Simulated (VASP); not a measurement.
# CoSi2 (Fm-3m) in VASP: notebook

The runs below take CoSi2 through single point, with PBE.

All numbers are computed with VASP 6.6.1; they aren't measurements. Logs are shortened: lines on timing, memory, paths and dates and some standing lists are left out, and cuts for length are marked.

### 1 The cell of the first run

Symmetry: Fm-3m, No. 225, cubic system. The conventional cell has a = 5.288 Å, b = 5.288 Å, c = 5.288 Å, α = 90.00°, β = 90.00°, γ = 90.00°. Co (site symmetry m-3m) has 8 Si at 2.29 Å within 3.0 Å. Si (site symmetry -43m) has 4 Co at 2.29 Å and 6 Si at 2.64 Å within 3.0 Å.

### 2 Single point, PBE (12.32 Å³/atom)

INCAR

```
  PREC = Accurate
  ENCUT = 520
  EDIFF = 1E-7
  ISMEAR = 0
  SIGMA = 0.15
  LREAL = F
  LASPH = T
  NELM = 60
  ALGO = Normal
  ISIF = 2
  LWAVE = F
  LCHARG = F
  GGA = PE
  NBANDS = 16
```

KPOINTS

```
Automatic mesh
0
Gamma
  14 14 14
```

POSCAR

```
CoSi2
1.0
    0.0000000000      2.6439758734      2.6439758734
    2.6439758734      0.0000000000      2.6439758734
    2.6439758734      2.6439758734      0.0000000000
Co Si
1 2
Direct
    0.0000000000      0.0000000000      0.0000000000
    0.2500000000      0.2500000000      0.2500000000
    0.7500000000      0.7500000000      0.7500000000
```

Potentials or basis: VASP PAW PBE potentials, release 64 (Co, Si).

Run with:

```
$ cat potpaw_PBE.64/Co/POTCAR potpaw_PBE.64/Si/POTCAR > POTCAR
$ mpirun -np 1 vasp_std > vasp.out
```

OUTCAR:

```text
PREC = Accurate
   ENCUT = 520
   EDIFF = 1E-7
   ISMEAR = 0
   LREAL = F
   LASPH = T
   NELM = 60
   ISIF = 2
   GGA = PE

 ion  position               nearest neighbor table
   1  0.000  0.000  0.000-   3 2.29   3 2.29   3 2.29   2 2.29   3 2.29   2 2.29   2 2.29   2 2.29

   2  0.250  0.250  0.250-   1 2.29   1 2.29   1 2.29   1 2.29   3 2.64   3 2.64   3 2.64   3 2.64
                             3 2.64   3 2.64
   3  0.750  0.750  0.750-   1 2.29   1 2.29   1 2.29   1 2.29   2 2.64   2 2.64   2 2.64   2 2.64
                             2 2.64   2 2.64

  LATTYP: Found a face centered cubic cell.
 ALAT       =     5.2879517468

  Lattice vectors:

 A1 = (   0.0000000000,   2.6439758734,   2.6439758734)
 A2 = (   2.6439758734,   0.0000000000,   2.6439758734)
 A3 = (   2.6439758734,   2.6439758734,   0.0000000000)

Analysis of symmetry for initial positions (statically):
=====================================================================
 Subroutine PRICEL returns:
 Original cell was already a primitive cell.

 Routine SETGRP: Setting up the symmetry group for a
 face centered cubic supercell.

 Subroutine GETGRP returns: Found 48 space group operations
 (whereof 48 operations were pure point group operations)
 out of a pool of 48 trial point group operations.

The static configuration has the point symmetry O_h .

Analysis of symmetry for dynamics (positions and initial velocities):
=====================================================================
 Subroutine PRICEL returns:
 Original cell was already a primitive cell.

 Routine SETGRP: Setting up the symmetry group for a
 face centered cubic supercell.

 Subroutine GETGRP returns: Found 48 space group operations
 (whereof 48 operations were pure point group operations)
 out of a pool of 48 trial point group operations.

The dynamic configuration has the point symmetry O_h .

 Subroutine INISYM returns: Found 48 space group operations
 (whereof 48 operations are pure point group operations),
 and found     1 'primitive' translations

----------------------------------------------------------------------------------------

                                     Primitive cell

  volume of cell :      36.9660

  direct lattice vectors                    reciprocal lattice vectors
     0.000000000  2.643975873  2.643975873    -0.189109139  0.189109139  0.189109139
     2.643975873  0.000000000  2.643975873     0.189109139 -0.189109139  0.189109139
     2.643975873  2.643975873  0.000000000     0.189109139  0.189109139 -0.189109139

  length of vectors
     3.739146539  3.739146539  3.739146539     0.327546636  0.327546636  0.327546636

  position of ions in fractional coordinates (direct lattice)
     0.000000000  0.000000000  0.000000000
     0.250000000  0.250000000  0.250000000
     0.750000000  0.750000000  0.750000000

  ion indices of the primitive-cell ions
   primitive index   ion index
                 1           1
                 2           2
                 3           3

----------------------------------------------------------------------------------------

 KPOINTS: Automatic mesh

Automatic generation of k-mesh.
 Grid dimensions read from file:
 generate k-points for:   14   14   14

 Generating k-lattice:

  Cartesian coordinates                     Fractional coordinates (reciprocal lattice)
    -0.013507796  0.013507796  0.013507796     0.071428571  0.000000000  0.000000000
     0.013507796 -0.013507796  0.013507796     0.000000000  0.071428571  0.000000000
     0.013507796  0.013507796 -0.013507796     0.000000000  0.000000000  0.071428571

  Length of vectors
     0.023396188  0.023396188  0.023396188

  Shift w.r.t. Gamma in fractional coordinates (k-lattice)
     0.000000000  0.000000000  0.000000000

 Subroutine IBZKPT returns following result:
 ===========================================

 Found    104 irreducible k-points:

 Following reciprocal coordinates:
            Coordinates               Weight
  0.000000  0.000000  0.000000      1.000000
  0.071429  0.000000  0.000000      8.000000
  0.142857  0.000000  0.000000      8.000000
  0.214286  0.000000  0.000000      8.000000
  0.285714  0.000000  0.000000      8.000000
  0.357143  0.000000  0.000000      8.000000
[... 16 lines left out ...]
  0.214286  0.142857  0.000000     24.000000
  0.285714  0.142857  0.000000     24.000000
 [... further k-points ...]
   k-points           NKPTS =    104   k-points in BZ     NKDIM =    104   number of bands    NBANDS=     16
   number of dos      NEDOS =    301   number of ions     NIONS =      3
   total plane-waves  NPLWV =  21952
   dimension x,y,z NGX =    28 NGY =   28 NGZ =   28
   dimension x,y,z NGXF=    56 NGYF=   56 NGZF=   56
   ions per type =               1   2
   NGX,Y,Z   is equivalent  to a cutoff of  12.45, 12.45, 12.45 a.u.
   NGXF,Y,Z  is equivalent  to a cutoff of  24.90, 24.90, 24.90 a.u.
 SYSTEM =  unknown system
   PREC   = accura    normal or accurate (medium, high low for compatibility)
   ISTART =      0    job   : 0-new  1-cont  2-samecut
   ICHARG =      2    charge: 1-file 2-atom 10-const
   ISPIN  =      1    spin polarized calculation?
   LNONCOLLINEAR =      F non collinear calculations
   LSORBIT =      F    spin-orbit coupling
   LASPH  =      T    aspherical Exc in radial PAW
   ENCUT  =  520.0 eV  38.22 Ry    6.18 a.u.   6.95  6.95  6.95*2*pi/ulx,y,z
   NELM   =     60;   NELMIN=  2; NELMDL= -5     # of ELM steps
   EDIFF  = 0.1E-06   stopping-criterion for ELM
   LREAL  =      F    real-space projection
   EDIFFG = 0.1E-05   stopping-criterion for IOM
   NSW    =      0    number of steps for IOM
   IBRION =     -1    ionic relax: 0-MD 1-quasi-New 2-CG
   NFREE  =      0    steps in history (QN), initial steepest desc. (CG)
   ISIF   =      2    stress and relaxation
   ISYM   =      2    0-nonsym 1-usesym 2-fastsym
   POTIM  = 0.5000    time-step for ionic-motion
   TEBEG  =    0.0;   TEEND  =   0.0 temperature during run
   PSTRESS=    0.0 pullay stress
   NELECT =      17.0000    total number of electrons
   NUPDOWN=      -1.0000    fix difference up-down
   EMIN   =  10.00;   EMAX   =-10.00  energy-range for DOS
   EFERMI =   0.00;   METHOD = LEGACY
   ISMEAR =     0;   SIGMA  =   0.15  broadening in eV -4-tet -1-fermi 0-gaus
   EFERMI_NEDOS =   21; number of points for ismear=-14 and -15
   IALGO  =     38    algorithm
   IMIX   =      4    mixing-type and parameters
     AMIX     =   0.40;   BMIX     =  1.00
     AMIX_MAG =   1.60;   BMIX_MAG =  1.00
  volume/ion in A,a.u.               =      12.32        83.15
  Fermi-wavevector in a.u.,A,eV,Ry     =   1.263641  2.387935 21.725622  1.596788
  Thomas-Fermi vector in A             =   2.396987
   LORBIT       =      0    0 simple, 1 ext, 2 COOP (PROOUT), +10 PAW based schemes
   GGA     = PE    functional components
   LHFCALC =     F    Hartree Fock is set to
   AEXX    =    0.0000 exact exchange contribution
   IVDW    =     0    specifies the selected vdW correction
   LEPSILON=     F    determine dielectric tensor
   LRPA    =     F    only Hartree local field effects (RPA)
 non-spin polarized calculation
 Gauss-broadening in eV      SIGMA  =   0.15
  energy-cutoff  :      520.00
  volume of cell :       36.97
 maximum number of plane-waves:      1010
   NGX = 13   NGY = 13   NGZ = 13

 number of electron      17.0000007 magnetization

 Free energy of the ion-electron system (eV)
  ---------------------------------------------------
  ext. energy  EPLUGINS =         0.00000000
  ---------------------------------------------------
  free energy    TOTEN  =       -19.26529568 eV

  energy without entropy =      -19.25455986  energy(sigma->0) =      -19.25992777

 E-fermi :  10.6225     XC(G=0): -11.9238

 val. band max:       10.5396859903   @ k =   0.4286   0.0714   0.0000
 cond. band min:      10.6329218162   @ k =   0.4286   0.2143   0.0714
 fundamental gap:      0.0932358259
 Fermi energy:        10.6224831187

 k-point     1 :       0.0000    0.0000    0.0000
  band No.  band energies     occupation
      1      -2.8066      2.00000
      2       6.3661      2.00000
      3       6.3661      2.00000
      4       6.3661      2.00000
      5       8.5815      2.00000
      6       8.5815      2.00000
[... 8 lines left out ...]
     15      16.4557      0.00000
     16      16.4557      0.00000

 k-point     2 :       0.0714    0.0000    0.0000
  band No.  band energies     occupation
      1      -2.7268      2.00000
      2       6.1810      2.00000
      3       6.3949      2.00000
      4       6.3949      2.00000
      5       8.5567      2.00000
      6       8.5567      2.00000
[... 8 lines left out ...]
     15      16.1518      0.00000
     16      16.3090      0.00000

 k-point     3 :       0.1429    0.0000    0.0000
  band No.  band energies     occupation
      1      -2.4884      2.00000
      2       5.6677      2.00000
      3       6.4756      2.00000
      4       6.4756      2.00000
      5       8.4973      2.00000
      6       8.4973      2.00000
[... 8 lines left out ...]
     15      16.0322      0.00000
     16      16.7396      0.00000

 k-point     4 :       0.2143    0.0000    0.0000
  band No.  band energies     occupation
      1      -2.0949      2.00000
      2       4.9079      2.00000
      3       6.5909      2.00000
      4       6.5909      2.00000
      5       8.4441      2.00000
      6       8.4441      2.00000
[... 8 lines left out ...]
     15      16.8662      0.00000
     16      17.8381      0.00000
[... 324 lines left out ...]
 k-point    22 :       0.1429    0.1429    0.0000
  band No.  band energies     occupation
      1      -2.3824      2.00000
      2       5.7610      2.00000
      3       6.3926      2.00000
      4       6.3926      2.00000
      5       8.1625      2.00000
      6       8.6912      2.00000
[... 8 lines left out ...]
     15      17.1909      0.00000
     16      17.1909      0.00000

 k-point    23 :       0.2143    0.1429    0.0000
  band No.  band energies     occupation
      1      -2.0935      2.00000
      2       5.3333      2.00000
      3       6.4333      2.00000
      4       6.4736      2.00000
      5       7.9333      2.00000
      6       8.7314      2.00000
[... 8 lines left out ...]
     15      18.0845      0.00000
     16      18.2254      0.00000

 k-point    24 :       0.2857    0.1429    0.0000
  band No.  band energies     occupation
      1      -1.6525      2.00000
      2       4.6395      2.00000
      3       6.5140      2.00000
      4       6.5869      2.00000
      5       7.7370      2.00000
      6       8.7723      2.00000
[... 8 lines left out ...]
     15      19.1065      0.00000
     16      19.4177      0.00000

 [... further k-points ...]
[... 5 lines left out ...]
  --------------------------------------------------------------------------------------
  -------------------------------------------------------------------------------------
  Total        1.8003037      1.8003037      1.8003037      0.0000000      0.0000000     -0.0000000
  in kB       78.0286168     78.0286168     78.0286168      0.0000000      0.0000000     -0.0000000
  external PRESSURE =      78.0286168 kB  Pullay stress =       0.0000000 kB

 VOLUME and BASIS-vectors are now :
 -----------------------------------------------------------------------------
  energy-cutoff  :      520.00
  volume of cell :       36.97
      direct lattice vectors                 reciprocal lattice vectors
     0.000000000  2.643975873  2.643975873    -0.189109139  0.189109139  0.189109139
     2.643975873  0.000000000  2.643975873     0.189109139 -0.189109139  0.189109139
     2.643975873  2.643975873  0.000000000     0.189109139  0.189109139 -0.189109139

 POSITION                                       TOTAL-FORCE (eV/Angst)
 -----------------------------------------------------------------------------------
      0.00000      0.00000      0.00000        -0.000000     -0.000000     -0.000000
      1.32199      1.32199      1.32199        -0.000000     -0.000000     -0.000000
      3.96596      3.96596      3.96596         0.000000      0.000000      0.000000
 -----------------------------------------------------------------------------------
    total drift:                               -0.000000     -0.000000      0.000000

  FREE ENERGIE OF THE ION-ELECTRON SYSTEM (eV)
  ---------------------------------------------------
  free  energy   TOTEN  =       -19.2652956807 eV

  energy  without entropy=      -19.2545598609  energy(sigma->0) =      -19.25992777
```

Wall time 26 s (1 thread of Intel Xeon 6975P-C (Granite Rapids), shared host); peak memory 0.2 GiB.

What came out:

```
Free energy            : -19.2653 eV
Pressure               : 7.8 GPa
Band gap on the k mesh : zero (an odd number of electrons rules out a gap without spin polarisation)
```

Levels at points of the mesh, in eV from the Fermi level:
| k point | band 5 | band 6 | band 7 | band 8 | band 9 | band 10 | band 11 | band 12 | band 13 | band 14 |
| --- | --- | --- | --- | --- | --- | --- | --- | --- | --- | --- |
| (0.00, 0.00, 0.00) | -2.04 | -2.04 | 1.14 | 3.45 | 3.45 | 3.45 | 3.56 | 3.56 | 3.56 | 5.83 |
| (0.50, 0.00, 0.00) | -2.27 | -1.74 | -1.74 | -0.50 | -0.50 | 2.82 | 3.52 | 3.52 | 4.68 | 10.54 |
| (0.50, 0.50, 0.00) | -3.77 | -2.07 | -2.07 | -2.03 | -1.42 | 1.73 | 2.94 | 8.59 | 9.98 | 9.98 |

Caveat: the cell stands under pressure; the run has no spin polarisation. Spin polarisation is off, so any magnetic state and its effect on volume and gap are missing.

### 3 Single point, PBE (13.35 Å³/atom)

This run uses another cell than the first one, of 13.35 Å³/atom.

INCAR

```
PREC = Accurate ; ENCUT = 520
EDIFF = 1E-6 ; ISMEAR = 0
SIGMA = 0.15 ; LREAL = False
LASPH = True ; NELM = 60
ALGO = Normal ; ISIF = 2
LWAVE = False ; LCHARG = False
GGA = PE ; NBANDS = 16
```

KPOINTS

```
regular mesh
0
Gamma
  14 14 14
```

POSCAR

```
CoSi2
1.0
    0.0000000000      2.7154125383      2.7154125383
    2.7154125383      0.0000000000      2.7154125383
    2.7154125383      2.7154125383      0.0000000000
Co Si
1 2
Direct
    0.0000000000      0.0000000000      0.0000000000
    0.2500000000      0.2500000000      0.2500000000
    0.7500000000      0.7500000000      0.7500000000
```

Potentials or basis: VASP PAW PBE potentials, release 64 (Co, Si).

Run with:

```
$ cat potpaw_PBE.64/Co/POTCAR potpaw_PBE.64/Si/POTCAR > POTCAR
$ mpirun -np 1 vasp_std > vasp.out
```

OUTCAR:

```text
PREC = Accurate
   ENCUT = 520
   EDIFF = 1E-6
   ISMEAR = 0
   LREAL = False
   LASPH = True
   NELM = 60
   ISIF = 2
   GGA = PE

 ion  position               nearest neighbor table
   1  0.000  0.000  0.000-   3 2.35   3 2.35   3 2.35   2 2.35   2 2.35   2 2.35   3 2.35   2 2.35

   2  0.250  0.250  0.250-   1 2.35   1 2.35   1 2.35   1 2.35   3 2.72   3 2.72   3 2.72   3 2.72
                             3 2.72   3 2.72
   3  0.750  0.750  0.750-   1 2.35   1 2.35   1 2.35   1 2.35   2 2.72   2 2.72   2 2.72   2 2.72
                             2 2.72   2 2.72

  LATTYP: Found a face centered cubic cell.
 ALAT       =     5.4308250766
[... 645 lines left out ...]
     16      17.9092      0.00000

 [... further k-points ...]
[... 5 lines left out ...]
  --------------------------------------------------------------------------------------
  -------------------------------------------------------------------------------------
  Total       -1.6613864     -1.6613864     -1.6613864      0.0000000      0.0000000     -0.0000000
  in kB      -66.4727717    -66.4727717    -66.4727717      0.0000000      0.0000000     -0.0000000
  external PRESSURE =     -66.4727717 kB  Pullay stress =       0.0000000 kB

 VOLUME and BASIS-vectors are now :
 -----------------------------------------------------------------------------
  energy-cutoff  :      520.00
  volume of cell :       40.04
      direct lattice vectors                 reciprocal lattice vectors
     0.000000000  2.715412538  2.715412538    -0.184134084  0.184134084  0.184134084
     2.715412538  0.000000000  2.715412538     0.184134084 -0.184134084  0.184134084
     2.715412538  2.715412538  0.000000000     0.184134084  0.184134084 -0.184134084

 POSITION                                       TOTAL-FORCE (eV/Angst)
 -----------------------------------------------------------------------------------
      0.00000      0.00000      0.00000        -0.000000     -0.000000     -0.000000
      1.35771      1.35771      1.35771         0.000000      0.000000     -0.000000
      4.07312      4.07312      4.07312        -0.000000     -0.000000      0.000000
 -----------------------------------------------------------------------------------
    total drift:                                0.000000     -0.000000     -0.000000

  FREE ENERGIE OF THE ION-ELECTRON SYSTEM (eV)
  ---------------------------------------------------
  free  energy   TOTEN  =       -19.2671281308 eV

  energy  without entropy=      -19.2552749446  energy(sigma->0) =      -19.26120154
```

OSZICAR:

```text
N       E                     dE             d eps       ncg     rms          rms(c)
DAV:   1     0.595267731121E+02    0.59527E+02   -0.67488E+03  3336   0.100E+03
DAV:   2    -0.176591364961E+02   -0.77186E+02   -0.68637E+02  3776   0.199E+02
DAV:   3    -0.206426078383E+02   -0.29835E+01   -0.29319E+01  4328   0.434E+01
DAV:   4    -0.206949559205E+02   -0.52348E-01   -0.52315E-01  4072   0.553E+00
DAV:   5    -0.206965971681E+02   -0.16412E-02   -0.16412E-02  4344   0.992E-01    0.140E+01
DAV:   6    -0.250097406469E+02   -0.43131E+01   -0.26523E+01  3568   0.106E+02    0.194E+01
DAV:   7    -0.192871626007E+02    0.57226E+01   -0.11805E+01  4192   0.825E+01    0.295E+00
DAV:   8    -0.193022237997E+02   -0.15061E-01   -0.87703E-01  4104   0.678E+00    0.200E+00
DAV:   9    -0.192673702811E+02    0.34854E-01   -0.10820E-01  3856   0.587E+00    0.520E-01
DAV:  10    -0.192674036639E+02   -0.33383E-04   -0.83053E-03  4592   0.155E+00    0.185E-01
DAV:  11    -0.192670917855E+02    0.31188E-03   -0.12478E-03  4216   0.653E-01    0.384E-02
DAV:  12    -0.192671331411E+02   -0.41356E-04   -0.12920E-04  4144   0.867E-02    0.239E-02
DAV:  13    -0.192671278894E+02    0.52517E-05   -0.12976E-05  4472   0.603E-02    0.936E-03
DAV:  14    -0.192671281308E+02   -0.24139E-06   -0.12965E-06  2536   0.117E-02
   1 F= -.19267128E+02 E0= -.19261202E+02  d E =-.118532E-01
```

Wall time 30 s (1 thread of Intel Xeon 6975P-C (Granite Rapids), shared host); peak memory 0.21 GiB.

Results:

* Free energy: -19.2671 eV
* Pressure: -6.6 GPa
* Band gap on the k mesh: zero (an odd number of electrons rules out a gap without spin polarisation)

Caveat: the cell stands under tension; the run has no spin polarisation.

(Continued in part 2 of 2.)
